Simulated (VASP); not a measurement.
Set up this calculation in VASP 6.6.1, as the native input.

```yaml
Task: single point
Functional: LDA
Potentials_or_basis: VASP PAW LDA potentials, release 64 (Si)
Cutoff: 500 eV
k_mesh: 10 × 10 × 10
Occupations: gaussian, width 0.02 eV
Spin: no spin polarisation
Dipole_correction: no
Further_INCAR_settings: ALGO = Normal; EDIFF = 1e-06; NBANDS = 11
```

The structure of Si lies in POSCAR:

```
Si
1.0
    0.0000000000      2.7007329251      2.7007329251
    2.7007329251      0.0000000000      2.7007329251
    2.7007329251      2.7007329251      0.0000000000
Si
2
Direct
    0.0000000000      0.0000000000      0.0000000000
    0.2500000000      0.2500000000      0.2500000000
```

These files were run (other wordings do the same):

INCAR

```
SYSTEM = Si
PREC = Accurate
ENCUT = 500
EDIFF = 1E-6
ISMEAR = 0
SIGMA = 0.02
LREAL = .False.
LASPH = .True.
NELM = 120
ALGO = Normal
ISIF = 2
LWAVE = .False.
LCHARG = .False.
GGA = CA
NBANDS = 11
GGA_COMPAT = .False.
```

KPOINTS

```
regular mesh
0
Gamma
  10 10 10
  0 0 0
```

Potentials or basis: VASP PAW LDA potentials, release 64 (Si).

Command:

```console
$ cat potpaw_LDA.64/Si/POTCAR > POTCAR
$ mpirun -np 1 vasp_std > vasp.out
```

Results of the run:

```yaml
Pressure: 0.1 GPa
Band_gap_on_the_k_mesh: 0.45 eV (least direct gap 2.53 eV)
```

Run time: 6.7 s on 1 thread of Intel Xeon 8481C (shared host), peak memory 0.14 GiB.
